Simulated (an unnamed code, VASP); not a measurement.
# One calculation of CdIn2O4, two programs

```
Cd In O
1.0
     0.00000    4.60036    4.60036
     4.60036    0.00000    4.60036
     4.60036    4.60036    0.00000
Cd In O
2 4 8
Cartesian
  2.3002 2.3002 2.3002
  0.0000 0.0000 0.0000
  5.7505 3.4503 3.4503
  5.7505 5.7505 5.7505
  3.4503 5.7505 3.4503
  3.4503 3.4503 5.7505
  7.9299 7.9299 7.9299
  3.5710 5.6297 5.6297
  5.6297 5.6297 3.5710
  5.6297 3.5710 5.6297
  5.8712 5.8712 7.9299
  5.8712 7.9299 5.8712
  3.5710 3.5710 3.5710
  7.9299 5.8712 5.8712
```

Alike in both runs: task single point; functional PBE; k mesh 6 × 6 × 6; occupations fermi-dirac, width 0.02 eV; no spin polarisation.

|  | VASP | unnamed code |
| --- | --- | --- |
| version | VASP 6.6.1 | unnamed code |
| potentials or method | VASP PAW PBE potentials, release 64 (Cd, In_d, O) | plane waves, PAW |
| plane-wave cutoff (eV) | 600 | 420 |
| valence electrons in the cell | 124 | 140 |

VASP gave:

| Item | Value |
| --- | --- |
| gap on the k mesh at the Fermi level (eV) | 1.06 |
| pressure (GPa) | 6.0 |
| rms of the force components (eV/Å) | 0.069 |

**Question.** Which values does the unnamed code return?

**Answer.** gap on the k mesh at the Fermi level (eV): 1.07; pressure (GPa): 5.4; rms of the force components (eV/Å): 0.085.

Atom by atom the forces differ by 0.016 eV/Å (rms over components). VASP's potentials hold 124 valence electrons a cell and the unnamed code's 140, so a difference there can come from the potentials and not from the codes.

Run times:

- unnamed code: 5.6 s of wall time on 1 NVIDIA H100 GPU, with 2 threads of an AMD EPYC 7R13 (Zen 3).

Each run was timed once on a host shared with other jobs, which can slow it. A run may also have computed things that aren't shown. The unnamed code was a development build. These times show the scale of the cost.
